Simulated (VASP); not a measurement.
Runs of VASP 6.6.1 on AcP. The structure is that of space group F-43m (No. 216), or close to it. The cells are those of the table. 

```csv
cell,k mesh,gap on the mesh (eV),pressure (GPa)
"a = 4.796 Å, angles 60.0°, 2 atoms",6 × 6 × 6,1.20,0.1
"a = 4.799 Å, angles 60.0°, 2 atoms",6 × 6 × 6,1.20,(a)
"a = 4.767 Å, angles 60.0°, 2 atoms",6 × 6 × 6,1.21,1.0
"a = 5.133 Å, angles 60.0°, 2 atoms",4 × 4 × 4,1.06,(b)
```

Alike in all rows: task single point; level PBEsol; potentials or basis VASP PAW PBE potentials, release 64 (Ac, P); no spin polarisation; cutoff (eV) 520; smearing gaussian 0.05 eV.

Question: Estimate the missing entries.

Answer: (a) 0.0; (b) -6.2.

Caveats: the PAW data sets were made with another functional, which shifts forces and pressure a little; spin-orbit coupling is left out, which moves the levels of the heavy elements; the cell stands under tension (at least some runs).

A k mesh can miss the band edges, and the runs leave out spin-orbit coupling on Ac.

Cost: 4 timed runs behind this (PBEsol single point; inputs of 2 atoms) took 46 to 58 s of wall time each, on one MPI rank of AMD EPYC 7R43 (Zen 3). Launch command: `mpirun -np 1 vasp_std > vasp.out`. The hosts were shared with other jobs.
